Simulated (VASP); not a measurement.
# NaH (Fm-3m) in VASP: notebook, part 2 of 2

VASP 6.6.1.

**3. Single point, PBEsol**

File INCAR:

```
  ALGO = Normal
  EDIFF = 1E-6
  ENCUT = 500
  GGA = PS
  GGA_COMPAT = False
  ISIF = 2
  ISMEAR = 0
  LASPH = True
  LCHARG = True
  LELF = True
  LREAL = False
  LVHAR = True
  LWAVE = False
  NBANDS = 11
  NELM = 120
  PREC = Accurate
  SIGMA = 0.01
```

File KPOINTS:

```
k-points
0
Gamma
  6 6 6
```

File POSCAR:

```
NaH
1.0
    0.0000000000      2.3975116371      2.3975116371
    2.3975116371      0.0000000000      2.3975116371
    2.3975116371      2.3975116371      0.0000000000
Na H
1 1
Direct
    0.0000000000      0.0000000000      0.0000000000
    0.5000000000      0.5000000000      0.5000000000
```

Potentials or basis: VASP PAW PBE potentials, release 64 (Na_pv, H).

Command:

```
cat potpaw_PBE.64/Na_pv/POTCAR potpaw_PBE.64/H/POTCAR > POTCAR
mpirun -np 1 vasp_std > vasp.out
```

OUTCAR:

```text
EDIFF = 1E-6
   ENCUT = 500
   GGA = PS
   ISIF = 2
   ISMEAR = 0
   LASPH = True
   LREAL = False
   NELM = 120
   PREC = Accurate

 ion  position               nearest neighbor table
   1  0.000  0.000  0.000-
   2  0.500  0.500  0.500-

  LATTYP: Found a face centered cubic cell.
 ALAT       =     4.7950232742

  Lattice vectors:

 A1 = (   0.0000000000,   2.3975116371,   2.3975116371)
[... 396 lines left out ...]
      9      14.1970      0.00000
     10      19.9778      0.00000
     11      20.0037      0.00000

------------------------ aborting loop because EDIFF is reached ----------------------------------------

  FORCE on cell =-STRESS in cart. coord.  units (eV):
  Direction    XX          YY          ZZ          XY          YZ          ZX
  --------------------------------------------------------------------------------------
  -------------------------------------------------------------------------------------
  Total       -0.0191772     -0.0191772     -0.0191772     -0.0000000     -0.0000000     -0.0000000
  in kB       -1.1147629     -1.1147629     -1.1147629     -0.0000000     -0.0000000     -0.0000000
  external PRESSURE =      -1.1147629 kB  Pullay stress =       0.0000000 kB

 VOLUME and BASIS-vectors are now :
 -----------------------------------------------------------------------------
  energy-cutoff  :      500.00
  volume of cell :       27.56
      direct lattice vectors                 reciprocal lattice vectors
     0.000000000  2.397511637  2.397511637    -0.208549561  0.208549561  0.208549561
     2.397511637  0.000000000  2.397511637     0.208549561 -0.208549561  0.208549561
     2.397511637  2.397511637  0.000000000     0.208549561  0.208549561 -0.208549561

 POSITION                                       TOTAL-FORCE (eV/Angst)
 -----------------------------------------------------------------------------------
      0.00000      0.00000      0.00000         0.000000      0.000000      0.000000
      2.39751      2.39751      2.39751        -0.000000     -0.000000     -0.000000
 -----------------------------------------------------------------------------------
    total drift:                               -0.000000     -0.000000     -0.000000

  FREE ENERGIE OF THE ION-ELECTRON SYSTEM (eV)
  ---------------------------------------------------
  free  energy   TOTEN  =        -5.0858046735 eV

  energy  without entropy=       -5.0858046735  energy(sigma->0) =       -5.08580467
```

stdout:

```text
POSCAR found type information on POSCAR NaH
 POSCAR found :  2 types and       2 ions
 scaLAPACK will be used
 -----------------------------------------------------------------------------
|                                                                             |
|                                                                             |
|     You enforced a specific xc type in the INCAR file but a different       |
|     I HOPE YOU KNOW WHAT YOU ARE DOING!                                     |
|                                                                             |
 -----------------------------------------------------------------------------

 LDA part: xc-table for (Slater+PW92), standard interpolation
 POSCAR, INCAR and KPOINTS ok, starting setup
 FFT: planning ... GRIDC
 FFT: planning ... GRID_SOFT
 FFT: planning ... GRID
 WAVECAR not read
 entering main loop
```

Run time: 6.1 s. Hardware: 1 thread of Intel Xeon Platinum 8259CL at 2.50GHz (Skylake/Cascade Lake), shared host; peak memory 0.15 GiB.

What came out:

```yaml
Free_energy: -5.0858 eV
Pressure: -0.1 GPa
Band_gap_on_the_k_mesh: 3.65 eV (least direct gap 4.51 eV)
```

Caveat: the PAW data sets were made with another functional, which shifts forces and pressure a little. A k mesh can miss the band edges.

**4. Single point, LDA**

File INCAR:

```
SYSTEM = NaH
PREC     = Accurate       ! precision mode
ENCUT    = 500            ! plane-wave cutoff, eV
EDIFF    = 1E-6           ! SCF threshold, eV
ISMEAR   = 0              ! smearing method
SIGMA    = 0.01           ! smearing width, eV
LREAL    = .False.        ! projectors in reciprocal space
LASPH    = .True.         ! aspherical terms in the spheres
NELM     = 120            ! most SCF steps
ALGO     = Normal         ! electronic algorithm
ISIF     = 2              ! what is computed and relaxed
LWAVE    = .False.        ! write WAVECAR
LCHARG   = .True.         ! write CHGCAR
GGA      = CA             ! functional
LELF     = .True.         ! ELF
LVHAR    = .True.       
NBANDS   = 11             ! bands
GGA_COMPAT= .False.
```

File KPOINTS:

```
Automatic mesh
0
Gamma
  6 6 6
  0 0 0
```

POSCAR is that of step 3.

Potentials or basis: VASP PAW LDA potentials, release 64 (Na_pv, H).

Command:

```
cat potpaw_LDA.64/Na_pv/POTCAR potpaw_LDA.64/H/POTCAR > POTCAR
mpirun -np 1 vasp_std > vasp.out
```

OUTCAR:

```text
SYSTEM = NaH
   PREC = Accurate
   ENCUT = 500
   EDIFF = 1E-6
   ISMEAR = 0
   LREAL = .False.
   LASPH = .True.
   NELM = 120
   ISIF = 2
   GGA = CA

 ion  position               nearest neighbor table
   1  0.000  0.000  0.000-
   2  0.500  0.500  0.500-

  LATTYP: Found a face centered cubic cell.
 ALAT       =     4.7950232742

  Lattice vectors:

 A1 = (   0.0000000000,   2.3975116371,   2.3975116371)
[... 397 lines left out ...]
     10      19.5778      0.00000
     11      19.6866      0.00000

------------------------ aborting loop because EDIFF is reached ----------------------------------------

  FORCE on cell =-STRESS in cart. coord.  units (eV):
  Direction    XX          YY          ZZ          XY          YZ          ZX
  --------------------------------------------------------------------------------------
  -------------------------------------------------------------------------------------
  Total       -0.2944636     -0.2944636     -0.2944636      0.0000000     -0.0000000      0.0000000
  in kB      -17.1170946    -17.1170946    -17.1170946      0.0000000     -0.0000000      0.0000000
  external PRESSURE =     -17.1170946 kB  Pullay stress =       0.0000000 kB

 VOLUME and BASIS-vectors are now :
 -----------------------------------------------------------------------------
  energy-cutoff  :      500.00
  volume of cell :       27.56
      direct lattice vectors                 reciprocal lattice vectors
     0.000000000  2.397511637  2.397511637    -0.208549561  0.208549561  0.208549561
     2.397511637  0.000000000  2.397511637     0.208549561 -0.208549561  0.208549561
     2.397511637  2.397511637  0.000000000     0.208549561  0.208549561 -0.208549561

 POSITION                                       TOTAL-FORCE (eV/Angst)
 -----------------------------------------------------------------------------------
      0.00000      0.00000      0.00000         0.000000      0.000000     -0.000000
      2.39751      2.39751      2.39751         0.000000      0.000000      0.000000
 -----------------------------------------------------------------------------------
    total drift:                               -0.000000     -0.000000      0.000000

  FREE ENERGIE OF THE ION-ELECTRON SYSTEM (eV)
  ---------------------------------------------------
  free  energy   TOTEN  =        -5.3990797569 eV

  energy  without entropy=       -5.3990797569  energy(sigma->0) =       -5.39907976
```

stdout:

```text
POSCAR found type information on POSCAR NaH
 POSCAR found :  2 types and       2 ions
 scaLAPACK will be used
 LDA part: xc-table for (Slater(with rela. corr.)+CA(PZ))
 , standard interpolation
 POSCAR, INCAR and KPOINTS ok, starting setup
 FFT: planning ... GRIDC
 FFT: planning ... GRID_SOFT
 FFT: planning ... GRID
 WAVECAR not read
 entering main loop
```

It took 5 s on 1 thread of Intel Xeon Platinum 8259CL at 2.50GHz (Skylake/Cascade Lake), shared host; peak memory 0.13 GiB.

What came out:

```
Free energy            : -5.3991 eV
Pressure               : -1.7 GPa
Band gap on the k mesh : 3.49 eV (least direct gap 4.37 eV)
```

Levels at points of the mesh, in eV from the valence-band top:
| k point | band 1 | band 2 | band 3 | band 4 | band 5 | band 6 | band 7 | band 8 | band 9 |
| --- | --- | --- | --- | --- | --- | --- | --- | --- | --- |
| (0.00, 0.00, 0.00) | -22.08 | -22.08 | -22.08 | -3.81 | 10.64 | 15.41 | 15.41 | 15.41 | 16.46 |
| (0.50, 0.00, 0.00) | -22.19 | -22.10 | -22.10 | -0.87 | 3.49 | 10.79 | 13.26 | 13.26 | 16.22 |
| (0.50, 0.50, 0.00) | -22.18 | -22.12 | -22.12 | -0.15 | 4.39 | 9.80 | 10.52 | 10.52 | 11.70 |

**5. Summary**

```csv
level,potentials or basis,k mesh,gap on the mesh (eV),pressure (GPa)
PBE,"VASP PAW PBE potentials, release 64 (Na_pv, H)",4 × 4 × 4,3.80,0.5
PBEsol,"VASP PAW PBE potentials, release 64 (Na_pv, H)",6 × 6 × 6,3.65,-0.1
LDA,"VASP PAW LDA potentials, release 64 (Na_pv, H)",6 × 6 × 6,3.49,-1.7
```

Alike in all rows: task single point; no spin polarisation; cell as given; cutoff (eV) 500; smearing gaussian 0.01 eV.

Caveats: some runs use coarse meshes; the PAW data sets were made with another functional, which shifts forces and pressure a little (at least some runs).

Absolute energies hang on the potentials; compare differences alone.
